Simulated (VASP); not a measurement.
A run of VASP 6.6.1 is set up as follows.

File INCAR:

```
SYSTEM = AcC
PREC = Accurate
ENCUT = 520
EDIFF = 1E-7
ISMEAR = 0
SIGMA = 0.05
LREAL = .FALSE.
LASPH = .TRUE.
NELM = 60
ALGO = Normal
ISIF = 2
LWAVE = .FALSE.
LCHARG = .FALSE.
GGA = PE
NBANDS = 14
```

Contents of KPOINTS:

```
Automatic mesh
0
G
  6 6 6
  0 0 0
```

Contents of POSCAR:

```
AcC
1.0
    0.0000000000      3.0931331702      3.0931331702
    3.0931331702      0.0000000000      3.0931331702
    3.0931331702      3.0931331702      0.0000000000
Ac C
1 1
Direct
    0.0000000000      0.0000000000      0.0000000000
    0.2500000000      0.2500000000      0.2500000000
```

Potentials or basis: VASP PAW PBE potentials, release 64 (Ac, C).

Command:

```console
$ cat potpaw_PBE.64/Ac/POTCAR potpaw_PBE.64/C/POTCAR > POTCAR
$ mpirun -np 1 vasp_std > vasp.out
```

Q: Predict the pressure.

A: -4.1 GPa.

Q: Estimate the band gap on the k mesh.

A: Zero (an odd number of electrons rules out a gap without spin polarisation).

Caveat: the cell stands under tension; spin-orbit coupling is left out, which moves the levels of the heavy elements; an odd number of electrons without spin polarisation forces a metal; a magnetic or distorted state may lie lower.

Run time: the PBE single point behind this (2 atoms in its input) took 24 s on one MPI rank of Intel Xeon Platinum 8488C (Sapphire Rapids). The host was shared with other jobs.
